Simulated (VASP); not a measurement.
A run of VASP 6.6.1:

Contents of POSCAR:

```
Zn4F7
1.0
    4.8419580000      0.0656600000      0.0365930000
    0.0656600000      4.6397590000     -0.0788680000
    0.0487490000     -0.1050660000      6.3386220000
Zn F
4 7
Direct
    0.0044370000      0.9944270000      0.9980600000
    0.9782890000      0.9735510000      0.5010850000
    0.5131270000      0.5058750000      0.2600300000
    0.4799730000      0.4890220000      0.7420300000
    0.3036540000      0.3274910000      0.9792980000
    0.2796450000      0.3183800000      0.5057190000
    0.2086610000      0.7915140000      0.7481880000
    0.6913100000      0.6859710000      0.9992350000
    0.7170270000      0.7504170000      0.5047810000
    0.8057600000      0.1944440000      0.2556280000
    0.7989620000      0.1563060000      0.7493390000
```

Contents of INCAR.step1:

```
PREC     = Accurate       # precision mode
ENCUT    = 520            # plane-wave cutoff, eV
ISMEAR   = -5             # smearing method
SIGMA    = 0.1            # smearing width, eV
LREAL    = False          # projectors in reciprocal space
LASPH    = True           # aspherical terms in the spheres
NELM     = 100            # most SCF steps
NBANDS   = 60             # bands
NELECT   = 96.0         
GGA      = PE             # functional
ALGO     = Normal         # electronic algorithm
EDIFF    = 1E-4           # SCF threshold, eV
LWAVE    = True           # write WAVECAR
LCHARG   = False          # write CHGCAR
```

Contents of INCAR.step2:

```
PREC     = Accurate       # precision mode
ENCUT    = 520            # plane-wave cutoff, eV
EDIFF    = 1E-6           # SCF threshold, eV
ISMEAR   = -1             # smearing method
SIGMA    = 0.1            # smearing width, eV
LREAL    = False          # projectors in reciprocal space
LASPH    = True           # aspherical terms in the spheres
NELM     = 100            # most SCF steps
ALGO     = Normal         # electronic algorithm
ISIF     = 2              # what is computed and relaxed
LWAVE    = False          # write WAVECAR
LCHARG   = False          # write CHGCAR
METAGGA  = R2SCAN         # meta-GGA
LMIXTAU  = True         
LORBIT   = 11             # projections on sites
NBANDS   = 60             # bands
NELECT   = 96.0         
ISTART   = 1
```

KPOINTS

```
Automatic mesh
0
Gamma
  4 4 3
  0.5 0.5 0.5
```

Potentials or basis: VASP PAW PBE potentials, release 64 (Zn, F).

Command:

```sh
$ cat potpaw_PBE.64/Zn/POTCAR potpaw_PBE.64/F/POTCAR > POTCAR
$ cp INCAR.step1 INCAR
$ mpirun -np 1 vasp_std > vasp.out
$ cp INCAR.step2 INCAR
$ mpirun -np 1 vasp_std > vasp.out
```

Hardware: 1 thread of Intel(R) Xeon(R) Platinum 8488C (Sapphire Rapids) (shared host).

**Question.** Estimate the wall time of this run.

**Answer.** Run time: 7.3 min on 1 thread of Intel(R) Xeon(R) Platinum 8488C (Sapphire Rapids), on a shared host, peak memory 0.33 GiB. Counts: k points 24.
